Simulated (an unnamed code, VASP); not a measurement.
One calculation of CO2, two programs

The input INCAR:

```
PREC = Accurate
ENCUT = 600
EDIFF = 1E-7
ISMEAR = 0
SIGMA = 0.02
LREAL = F
LASPH = T
NELM = 80
ALGO = Normal
ISIF = 3
LWAVE = F
LCHARG = F
IBRION = 2
NSW = 70
EDIFFG = -0.005
```

Contents of KPOINTS:

```
Automatic mesh
0
Gamma
  6 6 4
```

POSCAR

```
CO2
1.0
    2.7955696563     -2.5133410556      0.0000000000
    2.7955696563      2.5133410556      0.0000000000
    0.0000000000      0.0000000000      6.7430438916
C O
2 4
Direct
    0.0000000000      0.0000000000      0.0000000000
    0.5000000000      0.5000000000      0.5000000000
    0.8132776264      0.1867223736      0.8966186728
    0.1867223736      0.8132776264      0.1033813272
    0.6867223736      0.3132776264      0.3966186728
    0.3132776264      0.6867223736      0.6033813272
```

Input for the unnamed code:

```yaml
crystal:
  lattice:
    - [2.7955696563, -2.5133410556, 0.0]
    - [2.7955696563, 2.5133410556, 0.0]
    - [0.0, 0.0, 6.7430438916]
  atoms:
    - { symbol: C, position: [0.0, 0.0, 0.0] }
    - { symbol: C, position: [0.5, 0.5, 0.5] }
    - { symbol: O, position: [0.8132776264, 0.1867223736, 0.8966186728] }
    - { symbol: O, position: [0.1867223736, 0.8132776264, 0.1033813272] }
    - { symbol: O, position: [0.6867223736, 0.3132776264, 0.3966186728] }
    - { symbol: O, position: [0.3132776264, 0.6867223736, 0.6033813272] }
basis:
  ecutwfc: 420
kpoints:
  mp_grid: { grid: [6, 6, 4] }
hamiltonian:
  xc: lda
scf:
  occupations: { method: gaussian, width: 0.02 }
output:
  forces: true
  stress: true
  eigenvalues: true
relax:
  adjacent_minimum: "off"
  f_tol: 0.005
  max_steps: 50
  cell: { stress_tol: 0.05 }
```

Alike in both runs: task relaxation of cell and atoms; functional LDA; k mesh 6 × 6 × 4; occupations gaussian, width 0.02 eV; no spin polarisation.

|  | VASP | unnamed code |
| --- | --- | --- |
| version | VASP 6.6.1 | unnamed code |
| potentials or method | VASP PAW LDA potentials, release 64 (C, O), cutoff 600 eV | scalar-relativistic, plane waves, PAW |
| valence electrons in the cell | 32 | 32 |

|  | VASP | unnamed code | unnamed code less VASP |
| --- | --- | --- | --- |
| gap on the k mesh at the Fermi level, each at its own relaxed structure (eV) | 6.41 | 6.47 | +0.060 |
| relaxed volume (Å³/atom) | 11.97 | 12.37 | +0.393 |
| relaxed cell length with the largest relative difference (Å) | 3.426 | 3.471 | +0.0443 |

LDA's correlation is that of Perdew and Zunger in VASP and of Perdew and Wang (1992) in the unnamed code.

Noted on VASP's run: the standard files for N, O and F lose accuracy on very short bonds; the volume moved by over 15 %.

Time and hardware:

|  | unnamed code | VASP |
| --- | --- | --- |
| wall time | 61 s | not given |
| run on | 2 threads | 1 core |
| processor | Arm Neoverse N1 | Intel Xeon 8259CL |
| launch command | `dft run input.yaml --threads 2 --pin off --max-ram 5120MiB --backend cpu --events-out ev --progress --plain --runs-dir out` | `mpirun -np 1 vasp_std > vasp.out` |

Each run was timed once on a shared host, so it is rough. The unnamed code's time covers its whole relaxation, of 16 steps. The unnamed code was a development build. These times show the scale of the cost.
